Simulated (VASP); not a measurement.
# Ti2BN (P3m1) in VASP: single point with PBE

Aim: the single point of Ti2BN with PBE.

Program: VASP 6.6.1. These are calculated values, not measurements. Logs are shortened: lines on timing, memory, paths and dates and some standing lists are left out, and cuts for length are marked.

### 1 The cell of the first run

The typed cell holds 4 atoms: a = 3.644 Å, b = 3.644 Å, c = 4.314 Å, α = 90.00°, β = 90.00°, γ = 120.00°.

The cell was generated, and may not be a known phase.

### 2 Single point, PBE, collinear spin

The input, INCAR:

```
SYSTEM = Ti2BN
PREC = Accurate ; ENCUT = 600
EDIFF = 1E-6 ; ISMEAR = 0
SIGMA = 0.15 ; LREAL = .False.
LASPH = .True. ; NELM = 200
ALGO = Normal ; ISIF = 2
LWAVE = .False. ; LCHARG = .True.
ISPIN = 2 ; MAGMOM = 1 1 0 0
LORBIT = 11 ; LMAXMIX = 4
GGA = PE ; LELF = .True.
LVHAR = .True. ; NBANDS = 28
GGA_COMPAT = .False.
```

The input, KPOINTS:

```
Automatic mesh
0
Gamma
  5 5 3
  0 0 0
```

The input, POSCAR:

```
Ti2BN
1.0
    3.6437190456      0.0000000000      0.0000000000
   -1.8218595228      3.1555532577      0.0000000000
    0.0000000000      0.0000000000      4.3140568137
Ti B N
2 1 1
Direct
    0.0000000000      0.0000000000      0.5621999763
    0.3333333333      0.6666666667      0.0621081978
    0.3333333333      0.6666666667      0.5617532689
    0.0000000000      0.0000000000      0.0619375770
```

Potentials or basis: VASP PAW PBE potentials, release 64 (Ti_sv, B, N).

Run with:

```bash
$ cat potpaw_PBE.64/Ti_sv/POTCAR potpaw_PBE.64/B/POTCAR potpaw_PBE.64/N/POTCAR > POTCAR
$ mpirun -np 1 vasp_std > vasp.out
```

OUTCAR:

```text
SYSTEM = Ti2BN
   PREC = Accurate
   ENCUT = 600
   EDIFF = 1E-6
   ISMEAR = 0
   LREAL = .False.
   LASPH = .True.
   NELM = 200
   ISIF = 2
   ISPIN = 2
   LORBIT = 11
   GGA = PE

 ion  position               nearest neighbor table
   1  0.000  0.000  0.562-   3 2.10   3 2.10   3 2.10   4 2.16   4 2.16
   2  0.333  0.667  0.062-   4 2.10   4 2.10   4 2.10   3 2.16   3 2.16
   3  0.333  0.667  0.562-   1 2.10   1 2.10   1 2.10   2 2.16   2 2.16
   4  0.000  0.000  0.062-   2 2.10   2 2.10   2 2.10   1 2.16   1 2.16

  LATTYP: Found a hexagonal cell.
 ALAT       =     3.6437190456
 C/A-ratio  =     1.1839707617

  Lattice vectors:

 A1 = (   3.6437190456,   0.0000000000,   0.0000000000)
 A2 = (  -1.8218595228,   3.1555532577,   0.0000000000)
 A3 = (   0.0000000000,   0.0000000000,   4.3140568137)

Analysis of symmetry for initial positions (statically):
=====================================================================
 Subroutine PRICEL returns:
 Original cell was already a primitive cell.

 Routine SETGRP: Setting up the symmetry group for a
 hexagonal supercell.

 Subroutine GETGRP returns: Found  6 space group operations
 (whereof  6 operations were pure point group operations)
 out of a pool of 24 trial point group operations.

The static configuration has the point symmetry C_3v.

Analysis of symmetry for dynamics (positions and initial velocities):
=====================================================================
 Subroutine PRICEL returns:
 Original cell was already a primitive cell.

 Routine SETGRP: Setting up the symmetry group for a
 hexagonal supercell.

 Subroutine GETGRP returns: Found  6 space group operations
 (whereof  6 operations were pure point group operations)
 out of a pool of 24 trial point group operations.

The dynamic configuration has the point symmetry C_3v.

Analysis of structural, dynamic, and magnetic symmetry:
=====================================================================
 Subroutine PRICEL returns:
 Original cell was already a primitive cell.

 Routine SETGRP: Setting up the symmetry group for a
 hexagonal supercell.

 Subroutine GETGRP returns: Found  6 space group operations
 (whereof  6 operations were pure point group operations)
 out of a pool of 24 trial point group operations.

The overall configuration has the point symmetry C_3v.

 Subroutine INISYM returns: Found  6 space group operations
 (whereof  6 operations are pure point group operations),
 and found     1 'primitive' translations

----------------------------------------------------------------------------------------

                                     Primitive cell

  volume of cell :      49.6028

  direct lattice vectors                    reciprocal lattice vectors
     3.643719046  0.000000000  0.000000000     0.274444870  0.158450820  0.000000000
    -1.821859523  3.155553258  0.000000000     0.000000000  0.316901639  0.000000000
     0.000000000  0.000000000  4.314056814     0.000000000  0.000000000  0.231800378

  length of vectors
     3.643719046  3.643719046  4.314056814     0.316901639  0.316901639  0.231800378

  position of ions in fractional coordinates (direct lattice)
     0.000000000  0.000000000  0.562199976
     0.333333333  0.666666667  0.062108198
     0.333333333  0.666666667  0.561753269
     0.000000000  0.000000000  0.061937577

  ion indices of the primitive-cell ions
   primitive index   ion index
                 1           1
                 2           2
                 3           3
                 4           4

----------------------------------------------------------------------------------------

 KPOINTS: Automatic mesh

Automatic generation of k-mesh.
 Grid dimensions read from file:
 generate k-points for:    5    5    3

 Generating k-lattice:

  Cartesian coordinates                     Fractional coordinates (reciprocal lattice)
     0.054888974  0.031690164  0.000000000     0.200000000  0.000000000  0.000000000
     0.000000000  0.063380328  0.000000000     0.000000000  0.200000000  0.000000000
     0.000000000  0.000000000  0.077266793     0.000000000  0.000000000  0.333333333

  Length of vectors
     0.063380328  0.063380328  0.077266793

  Shift w.r.t. Gamma in fractional coordinates (k-lattice)
     0.000000000  0.000000000  0.000000000

 Subroutine IBZKPT returns following result:
 ===========================================

 Found     12 irreducible k-points:

 Following reciprocal coordinates:
            Coordinates               Weight
  0.000000  0.000000  0.000000      1.000000
  0.200000 -0.000000  0.000000      6.000000
  0.400000 -0.000000  0.000000      6.000000
  0.200000  0.200000  0.000000      6.000000
  0.400000  0.200000  0.000000      6.000000
  0.000000  0.000000  0.333333      2.000000
  0.200000 -0.000000  0.333333      6.000000
  0.000000  0.200000  0.333333      6.000000
  0.400000 -0.000000  0.333333      6.000000
  0.000000  0.400000  0.333333      6.000000
  0.200000  0.200000  0.333333     12.000000
  0.400000  0.200000  0.333333     12.000000
   k-points           NKPTS =     12   k-points in BZ     NKDIM =     12   number of bands    NBANDS=     28
   number of dos      NEDOS =    301   number of ions     NIONS =      4
   total plane-waves  NPLWV =  32400
   dimension x,y,z NGX =    30 NGY =   30 NGZ =   36
   dimension x,y,z NGXF=    60 NGYF=   60 NGZF=   72
   ions per type =               2   1   1
   NGX,Y,Z   is equivalent  to a cutoff of  13.69, 13.69, 13.87 a.u.
   NGXF,Y,Z  is equivalent  to a cutoff of  27.38, 27.38, 27.75 a.u.
 SYSTEM =  Ti2BN
   PREC   = accura    normal or accurate (medium, high low for compatibility)
   ISTART =      0    job   : 0-new  1-cont  2-samecut
   ICHARG =      2    charge: 1-file 2-atom 10-const
   ISPIN  =      2    spin polarized calculation?
   LNONCOLLINEAR =      F non collinear calculations
   LSORBIT =      F    spin-orbit coupling
   LASPH  =      T    aspherical Exc in radial PAW
   ENCUT  =  600.0 eV  44.10 Ry    6.64 a.u.   7.28  7.28  8.62*2*pi/ulx,y,z
   NELM   =    200;   NELMIN=  2; NELMDL= -5     # of ELM steps
   EDIFF  = 0.1E-05   stopping-criterion for ELM
   LREAL  =      F    real-space projection
   EDIFFG = 0.1E-04   stopping-criterion for IOM
   NSW    =      0    number of steps for IOM
   IBRION =     -1    ionic relax: 0-MD 1-quasi-New 2-CG
   NFREE  =      0    steps in history (QN), initial steepest desc. (CG)
   ISIF   =      2    stress and relaxation
   ISYM   =      2    0-nonsym 1-usesym 2-fastsym
   POTIM  = 0.5000    time-step for ionic-motion
   TEBEG  =    0.0;   TEEND  =   0.0 temperature during run
   PSTRESS=    0.0 pullay stress
   NELECT =      32.0000    total number of electrons
   NUPDOWN=      -1.0000    fix difference up-down
   EMIN   =  10.00;   EMAX   =-10.00  energy-range for DOS
   EFERMI =   0.00;   METHOD = LEGACY
   ISMEAR =     0;   SIGMA  =   0.15  broadening in eV -4-tet -1-fermi 0-gaus
   EFERMI_NEDOS =   21; number of points for ismear=-14 and -15
   IALGO  =     38    algorithm
   IMIX   =      4    mixing-type and parameters
     AMIX     =   0.40;   BMIX     =  1.00
     AMIX_MAG =   1.60;   BMIX_MAG =  1.00
  volume/ion in A,a.u.               =      12.40        83.68
  Fermi-wavevector in a.u.,A,eV,Ry     =   1.414564  2.673139 27.225157  2.000993
  Thomas-Fermi vector in A             =   2.536094
   LORBIT       =     11    0 simple, 1 ext, 2 COOP (PROOUT), +10 PAW based schemes
   GGA     = PE    functional components
   LHFCALC =     F    Hartree Fock is set to
   AEXX    =    0.0000 exact exchange contribution
   IVDW    =     0    specifies the selected vdW correction
   LEPSILON=     F    determine dielectric tensor
   LRPA    =     F    only Hartree local field effects (RPA)
 spin polarized calculation
 Gauss-broadening in eV      SIGMA  =   0.15
  energy-cutoff  :      600.00
  volume of cell :       49.60
 maximum number of plane-waves:      1691
 NGX is ok and might be reduce to    30

 number of electron      31.9999989 magnetization       0.0027533

 number of electron      31.9999989 magnetization      -0.0000151

 Free energy of the ion-electron system (eV)
  ---------------------------------------------------
  ext. energy  EPLUGINS =         0.00000000
  ---------------------------------------------------
  free energy    TOTEN  =       -34.05601726 eV

  energy without entropy =      -34.03593055  energy(sigma->0) =      -34.04597390

 E-fermi :   6.9379     XC(G=0): -11.3444

 val. band max:        6.8369451071   @ k =   0.2000  -0.0000   0.0000
 cond. band min:       6.9435628738   @ k =   0.4000  -0.0000   0.0000
 fundamental gap:      0.1066177666
 Fermi energy:         6.9378766326

 spin component 1

 k-point     1 :       0.0000    0.0000    0.0000
  band No.  band energies     occupation
      1     -49.8662      1.00000
      2     -49.3163      1.00000
      3     -26.2407      1.00000
      4     -26.2407      1.00000
      5     -25.9716      1.00000
      6     -25.5904      1.00000
[... 20 lines left out ...]
     27      14.9500      0.00000
[... 318 lines left out ...]
      5     -25.9392      1.00000
      6     -25.6342      1.00000
[... 20 lines left out ...]
     27      15.8752      0.00000
     28      18.3632      0.00000
 Fermi energy:         6.9378766326

 spin component 2

 k-point     1 :       0.0000    0.0000    0.0000
  band No.  band energies     occupation
      1     -49.8660      1.00000
      2     -49.3161      1.00000
      3     -26.2406      1.00000
      4     -26.2406      1.00000
      5     -25.9715      1.00000
      6     -25.5903      1.00000
[... 20 lines left out ...]
     27      14.9500      0.00000
[... 319 lines left out ...]
      6     -25.6341      1.00000
[... 20 lines left out ...]
     27      15.8753      0.00000
     28      18.3633      0.00000

------------------------ aborting loop because EDIFF is reached ----------------------------------------

  FORCE on cell =-STRESS in cart. coord.  units (eV):
  Direction    XX          YY          ZZ          XY          YZ          ZX
  --------------------------------------------------------------------------------------
  -------------------------------------------------------------------------------------
  Total        0.0265809      0.0265809      0.0213988      0.0000000      0.0000000      0.0000000
  in kB        0.8585675      0.8585675      0.6911834      0.0000000      0.0000000      0.0000000
  external PRESSURE =       0.8027728 kB  Pullay stress =       0.0000000 kB

 VOLUME and BASIS-vectors are now :
 -----------------------------------------------------------------------------
  energy-cutoff  :      600.00
  volume of cell :       49.60
      direct lattice vectors                 reciprocal lattice vectors
     3.643719046  0.000000000  0.000000000     0.274444870  0.158450820  0.000000000
    -1.821859523  3.155553258  0.000000000     0.000000000  0.316901639  0.000000000
     0.000000000  0.000000000  4.314056814     0.000000000  0.000000000  0.231800378

 POSITION                                       TOTAL-FORCE (eV/Angst)
 -----------------------------------------------------------------------------------
      0.00000      0.00000      2.42536         0.000000     -0.000000     -0.007625
     -0.00000      2.10370      0.26794         0.000000      0.000000     -0.001887
     -0.00000      2.10370      2.42344        -0.000000      0.000000      0.007400
      0.00000      0.00000      0.26720         0.000000     -0.000000      0.002113
 -----------------------------------------------------------------------------------
    total drift:                                0.000001     -0.000000     -0.000154

  FREE ENERGIE OF THE ION-ELECTRON SYSTEM (eV)
  ---------------------------------------------------
  free  energy   TOTEN  =       -34.0560172581 eV

  energy  without entropy=      -34.0359305462  energy(sigma->0) =      -34.04597390

 total charge

# of ion       s       p       d       tot
------------------------------------------
    1        2.213   6.197   1.998  10.408
    2        2.204   6.206   1.919  10.328
    3        0.810   1.191   0.000   2.001
    4        1.251   2.427   0.000   3.678
--------------------------------------------------
tot          6.477  16.021   3.917  26.415

 magnetization (x)

# of ion       s       p       d       tot
------------------------------------------
    1        0.000  -0.000  -0.000  -0.000
    2       -0.000  -0.000  -0.000  -0.000
    3        0.000   0.000   0.000   0.000
    4       -0.000  -0.000   0.000  -0.000
--------------------------------------------------
tot          0.000   0.000  -0.000  -0.000
```

Wall time 44 s (1 thread of Intel Xeon 8481C, shared host); peak memory 0.22 GiB.

What came out:

| Item | Value |
| --- | --- |
| Free energy | -34.0560 eV |
| Pressure | 0.1 GPa |
| Largest force | 0.008 eV/Å |
| Band gap on the k mesh | zero (filled and empty bands overlap) |
| Net moment | 0.00 μB per cell |
| Valence electrons inside the program's atomic spheres | Ti 10.41, 10.33; B 2.00; N 3.68 |

Forces in eV/Å, atoms in the order of the input:
```
Ti   0.000  0.000 -0.008
Ti   0.000  0.000 -0.002
B    0.000  0.000  0.007
N    0.000  0.000  0.002
```

Levels at points of the mesh, in eV from the Fermi level:
Spin up:
```tsv
k point	band 14	band 15	band 16	band 17	band 18	band 19
(0.00, 0.00, 0.00)	-1.49	-1.49	0.65	0.65	1.67	2.20
```
Spin down:
| k point | band 14 | band 15 | band 16 | band 17 | band 18 | band 19 |
| --- | --- | --- | --- | --- | --- | --- |
| (0.00, 0.00, 0.00) | -1.49 | -1.49 | 0.65 | 0.65 | 1.67 | 2.20 |

Caveat: the k points lie up to 0.49 Å⁻¹ apart, too coarse for converged energies and pressures of a metal.

The gap in the log of VASP goes by the Fermi energy; the results here count the filled bands.